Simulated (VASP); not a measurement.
# CdSe (P4/mmm) in VASP: a series of runs, part 2 of 2

VASP 6.6.1.

### Step 4. Relaxation of cell and atoms, PBE

This run uses another cell than the first one, of 37.92 Å³/atom.

Input file INCAR:

```
  PREC = Accurate
  ENCUT = 600
  EDIFF = 1E-7
  ISMEAR = 0
  SIGMA = 0.1
  LREAL = False
  LASPH = True
  NELM = 60
  ALGO = Normal
  ISIF = 3
  LWAVE = False
  LCHARG = False
  GGA = PE
  IBRION = 2
  NSW = 100
  EDIFFG = -0.01
```

Input file KPOINTS:

```
Automatic mesh
0
Gamma
  14 14 12
```

Input file POSCAR:

```
CdSe
1.0
    3.8959654488      0.0000000000      0.0000000000
    0.0000000000      3.8959654488      0.0000000000
    0.0000000000      0.0000000000      4.9959936245
Cd Se
1 1
Direct
    0.0000000000      0.0000000000      0.0000000000
    0.0000000000      0.0000000000      0.5000000000
```

Potentials or basis: VASP PAW PBE potentials, release 64 (Cd, Se).

Launch:

```bash
$ cat potpaw_PBE.64/Cd/POTCAR potpaw_PBE.64/Se/POTCAR > POTCAR
$ mpirun -np 1 vasp_std > vasp.out
```

OUTCAR:

```text
PREC = Accurate
   ENCUT = 600
   EDIFF = 1E-7
   ISMEAR = 0
   LREAL = False
   LASPH = True
   NELM = 60
   ISIF = 3
   GGA = PE
   IBRION = 2
   NSW = 100
   EDIFFG = -0.01

 ion  position               nearest neighbor table
   1  0.000  0.000  0.000-   2 2.50   2 2.50
   2  0.000  0.000  0.500-   1 2.50   1 2.50

  LATTYP: Found a simple tetragonal cell.
 ALAT       =     3.8959654488
 C/A-ratio  =     1.2823505984

  Lattice vectors:

 A1 = (   3.8959654488,   0.0000000000,   0.0000000000)
 A2 = (   0.0000000000,   3.8959654488,   0.0000000000)
 A3 = (   0.0000000000,   0.0000000000,   4.9959936245)

Analysis of symmetry for initial positions (statically):
=====================================================================
 Subroutine PRICEL returns:
 Original cell was already a primitive cell.

 Routine SETGRP: Setting up the symmetry group for a
 simple tetragonal supercell.

 Subroutine GETGRP returns: Found 16 space group operations
 (whereof 16 operations were pure point group operations)
 out of a pool of 16 trial point group operations.

The static configuration has the point symmetry D_4h.

Analysis of symmetry for dynamics (positions and initial velocities):
=====================================================================
 Subroutine PRICEL returns:
 Original cell was already a primitive cell.

 Routine SETGRP: Setting up the symmetry group for a
 simple tetragonal supercell.

 Subroutine GETGRP returns: Found 16 space group operations
 (whereof 16 operations were pure point group operations)
 out of a pool of 16 trial point group operations.

The dynamic configuration has the point symmetry D_4h.

 Subroutine INISYM returns: Found 16 space group operations
 (whereof 16 operations are pure point group operations),
 and found     1 'primitive' translations

----------------------------------------------------------------------------------------
[... 112 lines left out ...]
     AMIX     =   0.40;   BMIX     =  1.00
     AMIX_MAG =   1.60;   BMIX_MAG =  1.00
  volume/ion in A,a.u.               =      37.92       255.87
  Fermi-wavevector in a.u.,A,eV,Ry     =   1.013635  1.915493 13.979389  1.027456
  Thomas-Fermi vector in A             =   2.146815
   LORBIT       =      0    0 simple, 1 ext, 2 COOP (PROOUT), +10 PAW based schemes
   GGA     = PE    functional components
   LHFCALC =     F    Hartree Fock is set to
   AEXX    =    0.0000 exact exchange contribution
   IVDW    =     0    specifies the selected vdW correction
   LEPSILON=     F    determine dielectric tensor
   LRPA    =     F    only Hartree local field effects (RPA)
 conjugate gradient relaxation of ions
 non-spin polarized calculation
 Gauss-broadening in eV      SIGMA  =   0.10
  energy-cutoff  :      600.00
  volume of cell :       75.83
 maximum number of plane-waves:      2550
 NGX is ok and might be reduce to    32

--------------------------------------- Ionic step        1  -------------------------------------------

 number of electron      18.0000001 magnetization

 Free energy of the ion-electron system (eV)
  ---------------------------------------------------
  ext. energy  EPLUGINS =         0.00000000
  ---------------------------------------------------
  free energy    TOTEN  =        -3.57057241 eV

  energy without entropy =       -3.55967551  energy(sigma->0) =       -3.56512396

------------------------ aborting loop because EDIFF is reached ----------------------------------------

  FORCE on cell =-STRESS in cart. coord.  units (eV):
  Direction    XX          YY          ZZ          XY          YZ          ZX
  --------------------------------------------------------------------------------------
  -------------------------------------------------------------------------------------
  Total       -0.0399070     -0.0399070      0.6808813      0.0000000     -0.0000000      0.0000000
  in kB       -0.8431544     -0.8431544     14.3856638      0.0000000     -0.0000000      0.0000000
  external PRESSURE =       4.2331184 kB  Pullay stress =       0.0000000 kB
[... 1259 lines left out ...]
      2      -5.7408      2.00000
      3      -5.7197      2.00000
      4      -5.6471      2.00000
      5      -5.3782      2.00000
      6      -5.1230      2.00000
      7      -1.0189      2.00000
      8       0.2514      2.00000
      9       1.0391      2.00000
     10       2.5603      2.00000
     11       7.1084      0.00000
     12       9.1722      0.00000
     13      11.9504      0.00000

 [... further k-points ...]

[... ionic steps 4 to 27 ...]

--------------------------------------- Ionic step       28  -------------------------------------------

 number of electron      17.9999994 magnetization

------------------------ aborting loop because EDIFF is reached ----------------------------------------
[... 67 lines left out ...]
--------------------------------------- Ionic step       30  -------------------------------------------

 number of electron      17.9999998 magnetization

 Free energy of the ion-electron system (eV)
  ---------------------------------------------------
  ext. energy  EPLUGINS =         0.00000000
  ---------------------------------------------------
  free energy    TOTEN  =        -4.17172994 eV

  energy without entropy =       -4.16570010  energy(sigma->0) =       -4.16871502

 E-fermi :   2.6843     XC(G=0):  -9.8931

 val. band max:        2.6825984837   @ k =   0.4286   0.2143   0.4167
 cond. band min:       2.6850328500   @ k =   0.4286   0.2143   0.5000
 fundamental gap:      0.0024343663
 Fermi energy:         2.6842650849
[... 413 lines left out ...]
  FREE ENERGIE OF THE ION-ELECTRON SYSTEM (eV)
  ---------------------------------------------------
  free  energy   TOTEN  =        -4.1717299372 eV

  energy  without entropy=       -4.1657000956  energy(sigma->0) =       -4.16871502

 reached required accuracy - stopping structural energy minimisation
```

Run time: 22 min. Hardware: 1 thread of Intel Xeon 6975P-C (Granite Rapids), shared host; peak memory 0.52 GiB.

What came out:

```
Free energy                           : -4.1717 eV
Relaxed volume                        : 24.52 Å³/atom
Relaxed cell                          : a = 2.830 Å, b = 2.830 Å, c = 6.124 Å, α = 90.00°, β = 90.00°, γ = 90.00°
Space group after relaxing (to 0.1 Å) : P4/mmm (No. 123)
Energy gained by relaxing             : 300.6 meV/atom
Ionic steps                           : 30
Pressure after relaxing               : 0.0 GPa
Band gap on the k mesh                : zero (bands 9 and 10 overlap by 4.30 eV)
```

The path:
| step | energy change (eV) | largest force (eV/Å) | pressure (GPa) | volume (Å³) |
| --- | --- | --- | --- | --- |
| 1 | 0.0000 | 0.0000 | 0.42 | 75.83 |
| 2 | -0.0032 | 0.0000 | -0.50 | 76.93 |
| 3 | -0.0039 | 0.0000 | -0.24 | 76.60 |
| 4 | -0.0052 | 0.0000 | -0.27 | 76.12 |
| 5 | -0.0099 | 0.0000 | -0.34 | 74.68 |
| 6 | -0.0232 | 0.0000 | -0.45 | 71.82 |
| 7 | -0.0706 | 0.0000 | -0.63 | 66.18 |
| 8 | -0.3118 | 0.0000 | -1.23 | 55.28 |
| 9 | 0.6759 | 0.0000 | 39.07 | 35.45 |
| 10 | -0.3997 | 0.0000 | -0.81 | 52.47 |
| 11 | -0.4675 | 0.0000 | 6.92 | 43.68 |
| 12 | -0.5071 | 0.0000 | 2.03 | 47.32 |
| 13 | -0.5095 | 0.0000 | 3.02 | 46.34 |
| 14 | -0.5098 | 0.0000 | 3.07 | 46.30 |
| 15 | -0.5103 | 0.0000 | 3.21 | 46.16 |
| 16 | -0.5108 | 0.0000 | 3.51 | 45.89 |
| 17 | -0.5115 | 0.0000 | 3.48 | 45.90 |
| 18 | -0.5134 | 0.0000 | 3.42 | 45.94 |
| 19 | -0.5171 | 0.0000 | 3.30 | 46.02 |
| 20 | -0.5241 | 0.0000 | 3.06 | 46.17 |
| 21 | -0.5368 | 0.0000 | 2.62 | 46.47 |
| 22 | -0.5582 | 0.0000 | 1.86 | 47.07 |
| 23 | -0.5866 | 0.0000 | 0.56 | 48.25 |
| 24 | -0.5945 | 0.0000 | -1.26 | 50.56 |
| 25 | -0.5986 | 0.0000 | -0.70 | 49.69 |
| 26 | -0.5986 | 0.0000 | -0.76 | 49.76 |
| 27 | -0.6001 | 0.0000 | -0.54 | 49.57 |
| 28 | -0.6009 | 0.0000 | -0.21 | 49.30 |
| 29 | -0.6010 | 0.0000 | -0.14 | 49.21 |
| 30 | -0.6012 | 0.0000 | 0.00 | 49.04 |

Final structure:
```yaml
crystal:
  lattice:
    - [2.82973, 0.00000, 0.00000]
    - [0.00000, 2.82973, 0.00000]
    - [0.00000, 0.00000, 6.12428]
  atoms:
    - { symbol: Cd, position: [0.00000, 0.00000, 0.00000] }
    - { symbol: Se, position: [0.00000, 0.00000, 0.50000] }
```

Levels at points of the mesh, in eV from the Fermi level:
```
           k point  band 7  band 8  band 9  band 10  band 11  band 12
(0.00, 0.00, 0.00)   -5.49   -4.75    2.34     2.34     4.66     8.90
(0.50, 0.00, 0.00)   -5.88   -2.46   -0.36    -0.21     3.72     4.51
(0.50, 0.50, 0.00)   -3.99   -3.99   -0.52     3.44     3.44     4.11
(0.00, 0.00, 0.50)   -6.93   -1.40    0.89     2.37     2.37     8.88
(0.50, 0.00, 0.50)   -5.73   -2.84   -0.92     1.99     3.74     4.70
(0.50, 0.50, 0.50)   -3.91   -3.91   -0.37     2.89     2.89     4.17
```

Caveat: the volume moved by over 15 % at a fixed basis, so the end points are rough.

### Step 5. Overview

| task | cell | k mesh | cutoff (eV) | gap on the mesh (eV) | pressure (GPa) |
| --- | --- | --- | --- | --- | --- |
| single point | a = 2.826, b = 2.826, c = 6.127 Å, 2 atoms | 14 × 14 × 12 | 520 | none | 0.2 |
| single point | a = 2.830, b = 2.830, c = 6.084 Å, 2 atoms | 20 × 20 × 10 | 520 | none | 0.2 |
| relaxation of cell and atoms | relaxed from a = 3.896, b = 3.896, c = 4.996 Å, 2 atoms | 14 × 14 × 12 | 600 | none | 0.0 |

Alike in all rows: level PBE; potentials or basis VASP PAW PBE potentials, release 64 (Cd, Se); no spin polarisation; smearing gaussian 0.1 eV.

Caveats: the volume moved by over 15 % at a fixed basis, so the end points are rough (at least some runs).

Absolute energies hang on the potentials; compare differences alone.
